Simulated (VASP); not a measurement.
YCu, 2 atoms in the cell. The typed cell holds 2 atoms: a = 3.411 Å, b = 3.432 Å, c = 3.474 Å, α = 90.67°, β = 89.45°, γ = 91.65°. 

| Item | Value |
| --- | --- |
| Program | VASP 6.6.1 |
| Task | single point |
| Functional | PBEsol |
| Potentials or basis | VASP PAW PBE potentials, release 64 (Y_sv, Cu) |
| Cutoff | 520 eV |
| k mesh | 6 × 6 × 6 |
| Occupations | methfessel-paxton, width 0.15 eV |
| Spin | no spin polarisation |
| Dipole correction | no |
| Further INCAR settings | ALGO = Normal; EDIFF = 1e-07; NBANDS = 18 |

Potentials or basis: VASP PAW PBE potentials, release 64 (Y_sv, Cu).

Launch:

```sh
$ cat potpaw_PBE.64/Y_sv/POTCAR potpaw_PBE.64/Cu/POTCAR > POTCAR
$ mpirun -np 1 vasp_std > vasp.out
```

Hardware: 1 thread of Intel Xeon 6975P-C, with other jobs on the host.

Estimate the wall time of this run.

Wall time 110 s on 1 thread of Intel Xeon 6975P-C (shared host), peak memory 0.24 GiB. Counts: scf iterations 20, k points 112.
